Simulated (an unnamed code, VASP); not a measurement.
# HfN: VASP beside the unnamed code

INCAR

```
SYSTEM = HfN
ALGO = Normal ; EDIFF = 1E-7
ENCUT = 520 ; GGA = PS
ISIF = 2 ; ISMEAR = 0
LASPH = .TRUE. ; LCHARG = .TRUE.
LELF = .TRUE. ; LREAL = .FALSE.
LVHAR = .TRUE. ; LWAVE = .FALSE.
NBANDS = 40 ; NELM = 60
PREC = Accurate ; SIGMA = 0.15
```

KPOINTS

```
k-points
0
G
  12 12 12
  0 0 0
```

File POSCAR:

```
HfN
1.0
   -3.1277072714      0.0000000000      0.0000000000
    0.0000000000      5.4173479053      0.0000000000
    1.5638536357     -2.7086739526     -5.3909358698
Hf N
4 4
Direct
    0.1250000000      0.7916666667      0.2500000000
    0.6250000000      0.2916666667      0.2500000000
    0.8750000000      0.2083333333      0.7500000000
    0.3750000000      0.7083333333      0.7500000000
    1.0000000000      0.0000000000      1.0000000000
    0.5000000000      0.5000000000      1.0000000000
    0.7500000000      0.7500000000      0.5000000000
    0.2500000000      0.2500000000      0.5000000000
```

Input for the unnamed code:

```yaml
crystal:
  lattice:
    - [-3.1277072714, 0.0, 0.0]
    - [0.0, 5.4173479053, 0.0]
    - [1.5638536357, -2.7086739526, -5.3909358698]
  atoms:
    - { symbol: Hf, position: [0.125, 0.7916666667, 0.25] }
    - { symbol: Hf, position: [0.625, 0.2916666667, 0.25] }
    - { symbol: Hf, position: [0.875, 0.2083333333, 0.75] }
    - { symbol: Hf, position: [0.375, 0.7083333333, 0.75] }
    - { symbol: "N", position: [1.0, 0.0, 1.0] }
    - { symbol: "N", position: [0.5, 0.5, 1.0] }
    - { symbol: "N", position: [0.75, 0.75, 0.5] }
    - { symbol: "N", position: [0.25, 0.25, 0.5] }
basis:
  ecutwfc: 420
kpoints:
  mp_grid: { grid: [12, 12, 12] }
hamiltonian:
  xc: pbesol
scf:
  occupations: { method: gaussian, width: 0.15 }
output:
  forces: true
  stress: true
  eigenvalues: true
```

Alike in both runs: task single point; functional PBEsol; k mesh 12 × 12 × 12; occupations gaussian, width 0.15 eV; no spin polarisation.

```csv
,VASP,unnamed code
version,VASP 6.6.1,unnamed code
potentials or method,"VASP PAW PBE potentials, release 64 (Hf_pv, N)","scalar-relativistic, plane waves, PAW"
plane-wave cutoff (eV),520,420
valence electrons in the cell,60,124
```

|  | VASP | unnamed code | unnamed code less VASP |
| --- | --- | --- | --- |
| gap on the k mesh at the Fermi level (eV) | none | none | - |
| pressure (GPa) | -2.1 | 0.0 | +2.06 |
| traceless stress, the component that is largest in VASP (GPa) | 0.25 | 0.16 | -0.083 |

VASP's potentials were made for PBE, not for PBEsol. A gap of «none» marks a metal or a gap that the smearing closes. With one functional, cell and mesh, what is left measures potentials, basis and numerics. VASP's potentials hold 60 valence electrons a cell and the unnamed code's 124, so a difference there can come from the potentials and not from the codes.

Spin-orbit coupling is off throughout.

Time and hardware:

- unnamed code: 59 s of wall time on 2 threads of an Arm Neoverse V2, started by `dft run input.yaml --threads 2 --pin off --max-ram 5120MiB --backend cpu --events-out ev --progress --plain --runs-dir out`.

Each run was timed once on a host shared with other jobs, which can slow it. A time includes anything else that the run computed. The unnamed code was a development build.
